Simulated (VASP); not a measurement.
# CaO (Fm-3m) in VASP: a series of runs, part 2 of 2

VASP 6.6.1. Earlier steps stand in the parts before.

## (3) Dielectric tensor, PBE

INCAR

```
PREC = Accurate
ENCUT = 520
EDIFF = 1E-8
ISMEAR = 0
SIGMA = 0.01
LREAL = F
LASPH = T
NELM = 60
ALGO = Normal
ISIF = 2
LWAVE = F
LCHARG = F
GGA = PE
LEPSILON = T
```

KPOINTS

```
Automatic mesh
0
Gamma
  8 8 8
```

POSCAR

```
CaO
1.0
    0.0000000000      2.3975501144      2.3975501144
    2.3975501144      0.0000000000      2.3975501144
    2.3975501144      2.3975501144      0.0000000000
Ca O
1 1
Direct
    0.0000000000      0.0000000000      0.0000000000
    0.5000000000      0.5000000000      0.5000000000
```

Potentials or basis: VASP PAW PBE potentials, release 64 (Ca_sv, O).

Run with:

```bash
$ cat potpaw_PBE.64/Ca_sv/POTCAR potpaw_PBE.64/O/POTCAR > POTCAR
$ mpirun -np 1 vasp_std > vasp.out
```

OUTCAR:

```text
PREC = Accurate
   ENCUT = 520
   EDIFF = 1E-8
   ISMEAR = 0
   LREAL = F
   LASPH = T
   NELM = 60
   ISIF = 2
   GGA = PE
   LEPSILON = T

 ion  position               nearest neighbor table
   1  0.000  0.000  0.000-   2 2.40   2 2.40   2 2.40   2 2.40   2 2.40   2 2.40
   2  0.500  0.500  0.500-   1 2.40   1 2.40   1 2.40   1 2.40   1 2.40   1 2.40

  LATTYP: Found a face centered cubic cell.
 ALAT       =     4.7951002288

  Lattice vectors:

 A1 = (   0.0000000000,   2.3975501144,   2.3975501144)
 A2 = (   2.3975501144,   0.0000000000,   2.3975501144)
 A3 = (   2.3975501144,   2.3975501144,   0.0000000000)

Analysis of symmetry for initial positions (statically):
=====================================================================
 Subroutine PRICEL returns:
 Original cell was already a primitive cell.

 Routine SETGRP: Setting up the symmetry group for a
 face centered cubic supercell.

 Subroutine GETGRP returns: Found 48 space group operations
 (whereof 48 operations were pure point group operations)
 out of a pool of 48 trial point group operations.

The static configuration has the point symmetry O_h .

Analysis of symmetry for dynamics (positions and initial velocities):
=====================================================================
 Subroutine PRICEL returns:
 Original cell was already a primitive cell.

 Routine SETGRP: Setting up the symmetry group for a
 face centered cubic supercell.

 Subroutine GETGRP returns: Found 48 space group operations
 (whereof 48 operations were pure point group operations)
 out of a pool of 48 trial point group operations.

The dynamic configuration has the point symmetry O_h .

 Subroutine INISYM returns: Found 48 space group operations
 (whereof 48 operations are pure point group operations),
 and found     1 'primitive' translations

----------------------------------------------------------------------------------------

                                     Primitive cell

  volume of cell :      27.5634

  direct lattice vectors                    reciprocal lattice vectors
     0.000000000  2.397550114  2.397550114    -0.208546214  0.208546214  0.208546214
     2.397550114  0.000000000  2.397550114     0.208546214 -0.208546214  0.208546214
     2.397550114  2.397550114  0.000000000     0.208546214  0.208546214 -0.208546214

  length of vectors
     3.390647888  3.390647888  3.390647888     0.361212639  0.361212639  0.361212639

  position of ions in fractional coordinates (direct lattice)
     0.000000000  0.000000000  0.000000000
     0.500000000  0.500000000  0.500000000

  ion indices of the primitive-cell ions
   primitive index   ion index
                 1           1
                 2           2

[... 469 lines left out ...]
      2     -16.8897      2.00000
      3     -16.2211      2.00000
      4     -16.1048      2.00000
      5     -12.2180      2.00000
      6       0.3280      2.00000
      7       1.2549      2.00000
      8       1.3236      2.00000
      9       9.1665      0.00000
     10       9.2471      0.00000
     11      11.1879      0.00000
     12      11.3824      0.00000

 [... further k-points ...]

  FORCE on cell =-STRESS in cart. coord.  units (eV):
  Direction    XX          YY          ZZ          XY          YZ          ZX
  --------------------------------------------------------------------------------------
  -------------------------------------------------------------------------------------
  Total        0.5301973      0.5301973      0.5301973     -0.0000000      0.0000000      0.0000000
  in kB       30.8187489     30.8187489     30.8187489     -0.0000000      0.0000000      0.0000000
  external PRESSURE =      30.8187489 kB  Pullay stress =       0.0000000 kB

 VOLUME and BASIS-vectors are now :
 -----------------------------------------------------------------------------
  energy-cutoff  :      520.00
  volume of cell :       27.56
      direct lattice vectors                 reciprocal lattice vectors
     0.000000000  2.397550114  2.397550114    -0.208546214  0.208546214  0.208546214
     2.397550114  0.000000000  2.397550114     0.208546214 -0.208546214  0.208546214
     2.397550114  2.397550114  0.000000000     0.208546214  0.208546214 -0.208546214

 POSITION                                       TOTAL-FORCE (eV/Angst)
 -----------------------------------------------------------------------------------
      0.00000      0.00000      0.00000        -0.000000      0.000000     -0.000000
      2.39755      2.39755      2.39755         0.000000     -0.000000      0.000000
 -----------------------------------------------------------------------------------
    total drift:                                0.000000      0.000000      0.000000

  FREE ENERGIE OF THE ION-ELECTRON SYSTEM (eV)
  ---------------------------------------------------
  free  energy   TOTEN  =       -12.7977058652 eV

  energy  without entropy=      -12.7977058652  energy(sigma->0) =      -12.79770587

 HEAD OF MICROSCOPIC STATIC DIELECTRIC TENSOR (INDEPENDENT PARTICLE, excluding Hartree and local field effects)
 ------------------------------------------------------
           3.922798    -0.000000     0.000000
          -0.000000     3.922798    -0.000000
           0.000000    -0.000000     3.922798
 ------------------------------------------------------

 Free energy of the ion-electron system (eV)
  ---------------------------------------------------
  ---------------------------------------------------
  free energy    TOTEN  =        -0.23344271 eV

  energy without entropy =       -0.23344271

------------------------ aborting loop because EDIFF is reached ----------------------------------------

--------------------------------------- Ionic step        2  -------------------------------------------

------------------------ aborting loop because EDIFF is reached ----------------------------------------

--------------------------------------- Ionic step        3  -------------------------------------------

 Free energy of the ion-electron system (eV)
  ---------------------------------------------------
  ---------------------------------------------------
  free energy    TOTEN  =        -0.23344278 eV

  energy without entropy =       -0.23344278

------------------------ aborting loop because EDIFF is reached ----------------------------------------

 PIEZOELECTRIC TENSOR FIELD DIRECTION 3  (e Angst)
 -----------------------------------------------------------------------------
     0.00001  0.00000 -0.00000           ( -0.00001  0.00000 -0.00000)
     0.00000  0.00001 -0.00000           (  0.00000 -0.00001  0.00000)
    -0.00000  0.00000 -0.00073           ( -0.00000  0.00000 -0.00000)

 PIEZOELECTRIC TENSOR FIELD DIRECTION 3  (C/m^2)
 -----------------------------------------------------------------------------
     0.00001  0.00000 -0.00000
     0.00000  0.00001 -0.00000
    -0.00000  0.00000 -0.00042

 MACROSCOPIC STATIC DIELECTRIC TENSOR (including local field effects in DFT)
 ------------------------------------------------------
           3.793294    -0.000000    -0.000000
          -0.000000     3.793294     0.000000
          -0.000000     0.000000     3.793294
 ------------------------------------------------------

 PIEZOELECTRIC TENSOR (including local field effects)  for field in x, y, z        (e  Angst)
          XX          YY          ZZ          XY          YZ          ZX
  --------------------------------------------------------------------------------
  x     0.00000     0.00000     0.00000     0.00000     0.00000     0.00000
  y     0.00000     0.00000     0.00000     0.00000     0.00000     0.00000
  z     0.00000     0.00000     0.00000     0.00000     0.00000     0.00000

 PIEZOELECTRIC TENSOR (including local field effects)  for field in x, y, z        (C/m^2)
          XX          YY          ZZ          XY          YZ          ZX
  --------------------------------------------------------------------------------
  x     0.00000     0.00000     0.00000     0.00000     0.00000     0.00000
  y     0.00000     0.00000     0.00000     0.00000     0.00000     0.00000
  z     0.00000     0.00000     0.00000     0.00000     0.00000     0.00000

 BORN EFFECTIVE CHARGES (including local field effects) (in |e|, cummulative output)
 ---------------------------------------------------------------------------------
 ion    1
    1     2.35905    -0.00000     0.00000
    2     0.00000     2.35905     0.00000
    3     0.00000     0.00000     2.35905
 ion    2
    1    -2.35905     0.00000     0.00000
    2    -0.00000    -2.35905     0.00000
    3     0.00000     0.00000    -2.35905
```

stdout:

```text
POSCAR found type information on POSCAR CaO
 POSCAR found :  2 types and       2 ions
 scaLAPACK will be used
 LDA part: xc-table for (Slater+PW92), standard interpolation
 POSCAR, INCAR and KPOINTS ok, starting setup
 FFT: planning ... GRIDC
 FFT: planning ... GRID_SOFT
 FFT: planning ... GRID
 WAVECAR not read
 entering main loop
 Linear response reoptimize wavefunctions to high precision
 Linear response G [H, r] |phi>, progress :
  Direction:   1
 Linear response G [H, r] |phi>, progress :
  Direction:   2
 Linear response G [H, r] |phi>, progress :
  Direction:   3
 Linear response to external field (no local field effect), progress :
  Direction:   1
 dielectric tensor                  component  1 :     4.703     0.494     0.161
 Linear response to external field (no local field effect), progress :
  Direction:   2
 dielectric tensor                  component  2 :     0.494     3.778    -0.199
 Linear response to external field (no local field effect), progress :
  Direction:   3
 dielectric tensor                  component  3 :     0.161    -0.199     3.288
 Linear response to external field, progress :
  Direction:   1
 dielectric tensor                  component  1 :     3.793     0.322     0.104
 Linear response to external field, progress :
  Direction:   2
 dielectric tensor                  component  2 :     0.261     3.793    -0.031
 Linear response to external field, progress :
  Direction:   3
 dielectric tensor                  component  3 :     0.023     0.184     3.793
 Born effective charges drift removed
```

Run time: 6.4 min. Hardware: 1 thread of Oxide Virtual Turin-like, shared host; peak memory 0.17 GiB.

Results:

```
Band gap on the k mesh                  : 3.63 eV (least direct gap 4.01 eV)
Electronic dielectric tensor (diagonal) : 3.79
Born charges (mean of the diagonal)     : Ca +2.36; O -2.36 e
```

Electronic dielectric tensor:
```
3.79 0.00 0.00
0.00 3.79 0.00
0.00 0.00 3.79
```

Born effective charge tensors (e):
atom 1, Ca
```
2.36 0.00 0.00
0.00 2.36 0.00
0.00 0.00 2.36
```
atom 2, O
```
-2.36  0.00  0.00
 0.00 -2.36  0.00
 0.00  0.00 -2.36
```

A k mesh can miss the band edges.
